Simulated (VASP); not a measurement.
Input of a VASP 6.6.1 run:

Contents of INCAR:

```
PREC = Accurate ; ENCUT = 500
EDIFF = 1E-6 ; ISMEAR = 0
SIGMA = 0.2 ; LREAL = False
LASPH = True ; NELM = 120
ALGO = Normal ; ISIF = 2
LWAVE = False ; LCHARG = True
GGA = PE ; LELF = True
LVHAR = True ; NBANDS = 26
GGA_COMPAT = False
```

The input KPOINTS:

```
Automatic mesh
0
Gamma
  3 3 3
```

File POSCAR:

```
Si4Se3
1.0
    5.2033271199      0.0000000000      0.0000000000
    0.0000000000      5.2033271199      0.0000000000
    0.0000000000      0.0000000000      5.2033271199
Si Se
4 3
Direct
    0.6750831966      0.6750831966      0.6750831966
    0.3249168034      0.3249168034      0.6750831966
    0.3249168034      0.6750831966      0.3249168034
    0.6750831966      0.3249168034      0.3249168034
    0.0000000000      0.0000000000      0.5000000000
    0.5000000000      0.0000000000      0.0000000000
    0.0000000000      0.5000000000      0.0000000000
```

Potentials or basis: VASP PAW PBE potentials, release 64 (Si, Se).

Command:

```sh
$ cat potpaw_PBE.64/Si/POTCAR potpaw_PBE.64/Se/POTCAR > POTCAR
$ mpirun -np 1 vasp_std > vasp.out
```

**Question.** What does it give for the band gap on the k mesh?

**Answer.** Zero (bands 17 and 18 overlap by 0.61 eV).

**Question.** What does it give for the pressure?

**Answer.** 0.0 GPa.

Caveat: the k points lie up to 0.40 Å⁻¹ apart, too coarse for converged energies and pressures of a metal.

Cost: the PBE single point behind this (7 atoms in its input) needed 36 s of wall time on one MPI rank of Intel Xeon 8259CL. The host was shared with other jobs.
